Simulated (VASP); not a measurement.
La2YNi12B3 (an ordered alloy cell), 36 atoms in the cell. The cell holds an ordered alloy, 36 atoms: a = 8.526 Å, b = 8.526 Å, c = 8.526 Å, α = 60.77°, β = 60.78°, γ = 60.78°. 

```yaml
Program: VASP 6.6.1
Task: single point
Functional: PBEsol
Potentials_or_basis: VASP PAW PBE potentials, release 64 (Y_sv, La, Ni, B)
Cutoff: 520 eV
k_mesh: 3 × 3 × 3
Occupations: gaussian, width 0.05 eV
Spin: no spin polarisation
Dipole_correction: no
Further_INCAR_settings: LREAL = Auto; ALGO = Normal; EDIFF = 1e-06; NBANDS = 186
```

Potentials or basis: VASP PAW PBE potentials, release 64 (Y_sv, La, Ni, B).

Run with:

```console
$ cat potpaw_PBE.64/Y_sv/POTCAR potpaw_PBE.64/La/POTCAR potpaw_PBE.64/Ni/POTCAR potpaw_PBE.64/B/POTCAR > POTCAR
$ mpirun -np 4 vasp_std > vasp.out
```

Hardware: 4 MPI ranks on Intel(R) Xeon(R) Platinum 8375C CPU @ 2.90GHz (Ice Lake) (shared host).

Q: Estimate the wall time of this run.

A: It took 36 min on 4 MPI ranks on Intel(R) Xeon(R) Platinum 8375C CPU @ 2.90GHz (Ice Lake), with other jobs on the host, peak memory 1.1 GiB a rank. Counts: scf iterations 36, k points 14.
